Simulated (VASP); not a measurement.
# Ni (Fm-3m) in VASP: single point with PBE

Aim: the single point of Ni with PBE.

All numbers are computed with VASP 6.6.1; they aren't measurements. Logs are shortened: lines on timing, memory, paths and dates and some standing lists are left out, and cuts for length are marked.

### Step 1. The cell of the first run

Symmetry: Fm-3m, No. 225, cubic system. Conventional cell: a = 3.519 Å, b = 3.519 Å, c = 3.519 Å, α = 90.00°, β = 90.00°, γ = 90.00°. Within 3.3 Å of Ni (site symmetry m-3m) lie 12 Ni at 2.49 Å.

### Step 2. Single point, PBE, collinear spin, ferromagnetic start

Input file INCAR:

```
ALGO = Normal
EDIFF = 1E-6
ENCUT = 520
GGA = PE
ISIF = 2
ISMEAR = -1
ISPIN = 2
LASPH = T
LCHARG = F
LMAXMIX = 4
LORBIT = 11
LREAL = F
LWAVE = F
MAGMOM = 1 1 1
NBANDS = 26
NELM = 150
PREC = Accurate
SIGMA = 0.05
```

Input file KPOINTS:

```
k-points
0
Gamma
  19 19 7
```

Input file POSCAR:

```
Ni
1.0
    0.0000000000      1.7593077733     -1.7593077733
   -1.7593077733      0.0000000000      1.7593077733
    3.5186155466      3.5186155466      3.5186155466
Ni
3
Direct
    0.0000000000      0.0000000000      0.0000000000
    0.3333333330      0.6666666670      0.3333333330
    0.6666666670      0.3333333330      0.6666666670
```

Potentials or basis: VASP PAW PBE potentials, release 64 (Ni).

The run is started by

```
cat potpaw_PBE.64/Ni/POTCAR > POTCAR
mpirun -np 1 vasp_std > vasp.out
```

OUTCAR:

```text
EDIFF = 1E-6
   ENCUT = 520
   GGA = PE
   ISIF = 2
   ISMEAR = -1
   ISPIN = 2
   LASPH = T
   LORBIT = 11
   LREAL = F
   NELM = 150
   PREC = Accurate

 ion  position               nearest neighbor table
   1  0.000  0.000  0.000-   2 2.49   3 2.49   3 2.49   2 2.49   3 2.49   2 2.49
   2  0.333  0.667  0.333-   1 2.49   1 2.49   1 2.49   3 2.49   3 2.49   3 2.49
   3  0.667  0.333  0.667-   1 2.49   1 2.49   1 2.49   2 2.49   2 2.49   2 2.49

  LATTYP: Found a hexagonal cell.
 ALAT       =     2.4880369134
 C/A-ratio  =     2.4494897428

  Lattice vectors:

 A1 = (   0.0000000000,   1.7593077733,  -1.7593077733)
 A2 = (  -1.7593077733,   0.0000000000,   1.7593077733)
 A3 = (   3.5186155466,   3.5186155466,   3.5186155466)

Analysis of symmetry for initial positions (statically):
=====================================================================
 Subroutine PRICEL returns following result:

  LATTYP: Found a face centered cubic cell.
 ALAT       =     3.5186155431

  Lattice vectors:

 A1 = (   1.7593077715,   1.7593077715,   0.0000000000)
 A2 = (  -0.0000000018,   1.7593077715,   1.7593077733)
 A3 = (   1.7593077768,   0.0000000035,   1.7593077733)

   3 primitive cells build up your supercell.

 Routine SETGRP: Setting up the symmetry group for a
 hexagonal supercell.

 Subroutine GETGRP returns: Found 12 space group operations
 (whereof 12 operations were pure point group operations)
 out of a pool of 24 trial point group operations.

The static configuration has the point symmetry D_3d.

Analysis of symmetry for dynamics (positions and initial velocities):
=====================================================================
 Subroutine PRICEL returns following result:

  LATTYP: Found a face centered cubic cell.
 ALAT       =     3.5186155431

  Lattice vectors:

 A1 = (   1.7593077715,   1.7593077715,   0.0000000000)
 A2 = (  -0.0000000018,   1.7593077715,   1.7593077733)
 A3 = (   1.7593077768,   0.0000000035,   1.7593077733)

   3 primitive cells build up your supercell.

 Routine SETGRP: Setting up the symmetry group for a
 hexagonal supercell.

 Subroutine GETGRP returns: Found 12 space group operations
 (whereof 12 operations were pure point group operations)
 out of a pool of 24 trial point group operations.

The dynamic configuration has the point symmetry D_3d.

Analysis of structural, dynamic, and magnetic symmetry:
=====================================================================
 Subroutine PRICEL returns following result:

  LATTYP: Found a face centered cubic cell.
 ALAT       =     3.5186155431

  Lattice vectors:

 A1 = (   1.7593077715,   1.7593077715,   0.0000000000)
 A2 = (  -0.0000000018,   1.7593077715,   1.7593077733)
 A3 = (   1.7593077768,   0.0000000035,   1.7593077733)

   3 primitive cells build up your supercell.

 Routine SETGRP: Setting up the symmetry group for a
 hexagonal supercell.

 Subroutine GETGRP returns: Found 12 space group operations
 (whereof 12 operations were pure point group operations)
 out of a pool of 24 trial point group operations.

The overall configuration has the point symmetry D_3d.

 Subroutine INISYM returns: Found 12 space group operations
 (whereof 12 operations are pure point group operations),
 and found     3 'primitive' translations

----------------------------------------------------------------------------------------

                                     Primitive cell

  volume of cell :      10.8907

  direct lattice vectors                    reciprocal lattice vectors
     1.759307772  1.759307772  0.000000000     0.284202688  0.284202690 -0.284202690
    -0.000000002  1.759307772  1.759307773    -0.284202689  0.284202689  0.284202689
     1.759307777  0.000000004  1.759307773     0.284202689 -0.284202689  0.284202689

  length of vectors
     2.488036911  2.488036912  2.488036916     0.492253498  0.492253497  0.492253497

  position of ions in fractional coordinates (direct lattice)
     0.000000000  0.000000000  0.000000000

  ion indices of the primitive-cell ions
   primitive index   ion index
                 1           1

----------------------------------------------------------------------------------------

 KPOINTS: k-points

Automatic generation of k-mesh.
 Grid dimensions read from file:
 generate k-points for:   19   19    7

 Generating k-lattice:

  Cartesian coordinates                     Fractional coordinates (reciprocal lattice)
    -0.009972024  0.019944048 -0.009972024     0.052631579  0.000000000  0.000000000
    -0.019944048  0.009972024  0.009972024     0.000000000  0.052631579  0.000000000
     0.013533461  0.013533461  0.013533461     0.000000000  0.000000000  0.142857143

  Length of vectors
     0.024426371  0.024426371  0.023440643

  Shift w.r.t. Gamma in fractional coordinates (k-lattice)
     0.000000000  0.000000000  0.000000000

 Subroutine IBZKPT returns following result:
 ===========================================

 Found    250 irreducible k-points:

 Following reciprocal coordinates:
            Coordinates               Weight
  0.000000  0.000000  0.000000      1.000000
  0.052632  0.000000  0.000000      6.000000
  0.105263  0.000000  0.000000      6.000000
  0.157895  0.000000  0.000000      6.000000
  0.210526  0.000000  0.000000      6.000000
  0.263158  0.000000  0.000000      6.000000
[... 16 lines left out ...]
  0.263158  0.105263  0.000000     12.000000
  0.315789  0.105263 -0.000000     12.000000
 [... further k-points ...]
   k-points           NKPTS =    250   k-points in BZ     NKDIM =    250   number of bands    NBANDS=     26
   number of dos      NEDOS =    301   number of ions     NIONS =      3
   total plane-waves  NPLWV =  19200
   dimension x,y,z NGX =    20 NGY =   20 NGZ =   48
   dimension x,y,z NGXF=    40 NGYF=   40 NGZF=   96
   ions per type =               3
   NGX,Y,Z   is equivalent  to a cutoff of  13.36, 13.36, 13.09 a.u.
   NGXF,Y,Z  is equivalent  to a cutoff of  26.73, 26.73, 26.19 a.u.
 SYSTEM =  unknown system
   PREC   = accura    normal or accurate (medium, high low for compatibility)
   ISTART =      0    job   : 0-new  1-cont  2-samecut
   ICHARG =      2    charge: 1-file 2-atom 10-const
   ISPIN  =      2    spin polarized calculation?
   LNONCOLLINEAR =      F non collinear calculations
   LSORBIT =      F    spin-orbit coupling
   LASPH  =      T    aspherical Exc in radial PAW
   ENCUT  =  520.0 eV  38.22 Ry    6.18 a.u.   4.63  4.63 11.33*2*pi/ulx,y,z
   NELM   =    150;   NELMIN=  2; NELMDL= -5     # of ELM steps
   EDIFF  = 0.1E-05   stopping-criterion for ELM
   LREAL  =      F    real-space projection
   EDIFFG = 0.1E-04   stopping-criterion for IOM
   NSW    =      0    number of steps for IOM
   IBRION =     -1    ionic relax: 0-MD 1-quasi-New 2-CG
   NFREE  =      0    steps in history (QN), initial steepest desc. (CG)
   ISIF   =      2    stress and relaxation
   ISYM   =      2    0-nonsym 1-usesym 2-fastsym
   POTIM  = 0.5000    time-step for ionic-motion
   TEBEG  =    0.0;   TEEND  =   0.0 temperature during run
   PSTRESS=    0.0 pullay stress
   NELECT =      30.0000    total number of electrons
   NUPDOWN=      -1.0000    fix difference up-down
   EMIN   =  10.00;   EMAX   =-10.00  energy-range for DOS
   EFERMI =   0.00;   METHOD = LEGACY
   ISMEAR =    -1;   SIGMA  =   0.05  broadening in eV -4-tet -1-fermi 0-gaus
   EFERMI_NEDOS =   21; number of points for ismear=-14 and -15
   IALGO  =     38    algorithm
   IMIX   =      4    mixing-type and parameters
     AMIX     =   0.40;   BMIX     =  1.00
     AMIX_MAG =   1.60;   BMIX_MAG =  1.00
  volume/ion in A,a.u.               =      10.89        73.49
  Fermi-wavevector in a.u.,A,eV,Ry     =   1.591194  3.006920 34.448549  2.531897
  Thomas-Fermi vector in A             =   2.689772
   LORBIT       =     11    0 simple, 1 ext, 2 COOP (PROOUT), +10 PAW based schemes
   GGA     = PE    functional components
   LHFCALC =     F    Hartree Fock is set to
   AEXX    =    0.0000 exact exchange contribution
   IVDW    =     0    specifies the selected vdW correction
   LEPSILON=     F    determine dielectric tensor
   LRPA    =     F    only Hartree local field effects (RPA)
 spin polarized calculation
  energy-cutoff  :      520.00
  volume of cell :       32.67
 maximum number of plane-waves:       895
 NGX is ok and might be reduce to    20

 number of electron      30.0000009 magnetization       1.8833565

 Free energy of the ion-electron system (eV)
  ---------------------------------------------------
  ext. energy  EPLUGINS =         0.00000000
  ---------------------------------------------------
  free energy    TOTEN  =       -16.43099520 eV

  energy without entropy =      -16.38709223  energy(sigma->0) =      -16.40904372

 E-fermi :   9.3646     XC(G=0): -13.2497

 val. band max:        9.3633261186   @ k =   0.1053   0.0526   0.1429
 cond. band min:       9.3650755098   @ k =   0.3684   0.0000   0.4286
 fundamental gap:      0.0017493912
 Fermi energy:         9.3646170641

 spin component 1

 k-point     1 :       0.0000    0.0000    0.0000
  band No.  band energies     occupation
      1       0.3589      1.00000
      2       3.7864      1.00000
      3       3.7864      1.00000
      4       6.9297      1.00000
      5       6.9297      1.00000
      6       6.9301      1.00000
[... 685 lines left out ...]
     25      26.8484      0.00000
     26      27.0529      0.00000

 [... further k-points ...]

 spin component 2

 k-point     1 :       0.0000    0.0000    0.0000
  band No.  band energies     occupation
      1       0.3241      1.00000
      2       3.9055      1.00000
      3       3.9055      1.00000
      4       7.4099      1.00000
      5       7.4099      1.00000
      6       7.6845      1.00000
[... 685 lines left out ...]
     25      26.9246      0.00000
     26      27.1334      0.00000

 [... further k-points ...]

------------------------ aborting loop because EDIFF is reached ----------------------------------------

  FORCE on cell =-STRESS in cart. coord.  units (eV):
  Direction    XX          YY          ZZ          XY          YZ          ZX
  --------------------------------------------------------------------------------------
  -------------------------------------------------------------------------------------
  Total       -0.0061576     -0.0061576     -0.0061576     -0.0024181     -0.0024181     -0.0024181
  in kB       -0.3019574     -0.3019574     -0.3019574     -0.1185788     -0.1185788     -0.1185788
  external PRESSURE =      -0.3019574 kB  Pullay stress =       0.0000000 kB

 VOLUME and BASIS-vectors are now :
 -----------------------------------------------------------------------------
  energy-cutoff  :      520.00
  volume of cell :       32.67
      direct lattice vectors                 reciprocal lattice vectors
     0.000000000  1.759307773 -1.759307773    -0.189468459  0.378936919 -0.189468459
    -1.759307773  0.000000000  1.759307773    -0.378936919  0.189468459  0.189468459
     3.518615547  3.518615547  3.518615547     0.094734230  0.094734230  0.094734230

 POSITION                                       TOTAL-FORCE (eV/Angst)
 -----------------------------------------------------------------------------------
      0.00000      0.00000      0.00000         0.000000      0.000000     -0.000000
     -0.00000      1.75931      1.75931         0.000000     -0.000000      0.000000
      1.75931      3.51862      1.75931        -0.000000      0.000000     -0.000000
 -----------------------------------------------------------------------------------
    total drift:                                0.000000     -0.000000      0.000000

  FREE ENERGIE OF THE ION-ELECTRON SYSTEM (eV)
  ---------------------------------------------------
  free  energy   TOTEN  =       -16.4309952047 eV

  energy  without entropy=      -16.3870922321  energy(sigma->0) =      -16.40904372

 total charge

# of ion       s       p       d       tot
------------------------------------------
    1        0.497   0.497   8.314   9.308
    2        0.497   0.497   8.314   9.308
    3        0.497   0.497   8.314   9.308
--------------------------------------------------
tot          1.492   1.491  24.942  27.924

 magnetization (x)

# of ion       s       p       d       tot
------------------------------------------
    1       -0.006  -0.025   0.671   0.640
    2       -0.006  -0.025   0.671   0.640
    3       -0.006  -0.025   0.671   0.640
--------------------------------------------------
tot         -0.019  -0.075   2.014   1.920
```

Wall time 7.1 min (1 thread of Intel Xeon 8481C, shared host); peak memory 0.38 GiB.

Results:

```yaml
Free_energy: -16.4310 eV
Pressure: 0.0 GPa
Net_moment: 1.88 μB per cell
Site_moments: Ni +0.64 μB
Valence_electrons_inside_the_program's_atomic_spheres: Ni 9.31
```
